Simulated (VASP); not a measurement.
A run of VASP 6.6.1:

Contents of INCAR:

```
SYSTEM = Se
PREC = Accurate
ENCUT = 520
EDIFF = 1E-7
ISMEAR = 0
SIGMA = 0.03
LREAL = .False.
LASPH = .True.
NELM = 80
ALGO = Normal
ISIF = 2
LWAVE = .False.
LCHARG = .True.
GGA = PS
IVDW = 12
LELF = .True.
LVHAR = .True.
NBANDS = 16
```

File KPOINTS:

```
regular mesh
0
Gamma
  12 12 8
  0 0 0
```

Contents of POSCAR:

```
Se
1.0
    4.1855656779      0.0000000000      0.0000000000
   -2.0927828390      3.6248062063      0.0000000000
    0.0000000000      0.0000000000      4.4291656004
Se
3
Direct
    0.2610773134      0.0000000000      0.3333333333
    0.0000000000      0.2610773134      0.6666666667
    0.7389226866      0.7389226866      0.0000000000
```

Potentials or basis: VASP PAW PBE potentials, release 64 (Se).

Launch:

```console
$ cat potpaw_PBE.64/Se/POTCAR > POTCAR
$ mpirun -np 1 vasp_std > vasp.out
```

Hardware: 1 thread of Intel(R) Xeon(R) 6975P-C (Granite Rapids), on a shared host.

Task: How long does it take, and how much memory?

Result: Run time: 41 s on 1 thread of Intel(R) Xeon(R) 6975P-C (Granite Rapids), with other jobs on the host, peak memory 0.26 GiB. Counts: scf iterations 12, k points 131.
